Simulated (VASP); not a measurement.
Here is a VASP 6.6.1 calculation.

INCAR

```
PREC = Accurate
ENCUT = 500
EDIFF = 1E-6
ISMEAR = 0
SIGMA = 0.15
LREAL = False
LASPH = True
NELM = 120
ALGO = Normal
ISIF = 2
LWAVE = False
LCHARG = False
GGA = PE
NBANDS = 21
GGA_COMPAT = False
```

Contents of KPOINTS:

```
regular mesh
0
Gamma
  4 3 2
```

The input POSCAR:

```
RbTlS
1.0
    4.7201496751      0.9988809548      0.3385520324
   -0.9738106704      3.9556969727      0.1327770652
   -0.3373931042     -0.2211714428      5.4827295152
Rb Tl S
1 1 1
Direct
    0.5000000000      0.5000000000      0.5000000000
    0.0000000000      0.5000000000      0.0000000000
    0.5000000000      0.0000000000      0.0000000000
```

Potentials or basis: VASP PAW PBE potentials, release 64 (Rb_sv, Tl_d, S).

Run with:

```bash
$ cat potpaw_PBE.64/Rb_sv/POTCAR potpaw_PBE.64/Tl_d/POTCAR potpaw_PBE.64/S/POTCAR > POTCAR
$ mpirun -np 1 vasp_std > vasp.out
```

Question: Estimate the band gap on the k mesh.

Answer: Zero (bands 14 and 15 overlap by 0.08 eV).

Question: Predict the pressure.

Answer: 0.0 GPa.

Stress tensor (GPa, compression positive):
```
 0.01  0.25  0.01
 0.25  0.12 -0.04
 0.01 -0.04 -0.07
```

Caveat: the k points lie up to 0.57 Å⁻¹ apart; spin-orbit coupling is left out, which moves the levels of the heavy elements.

The PBE single point behind this (3 atoms in its input) took 23 s on one MPI rank of Intel Xeon 8481C. The host was shared, so the time is rough.
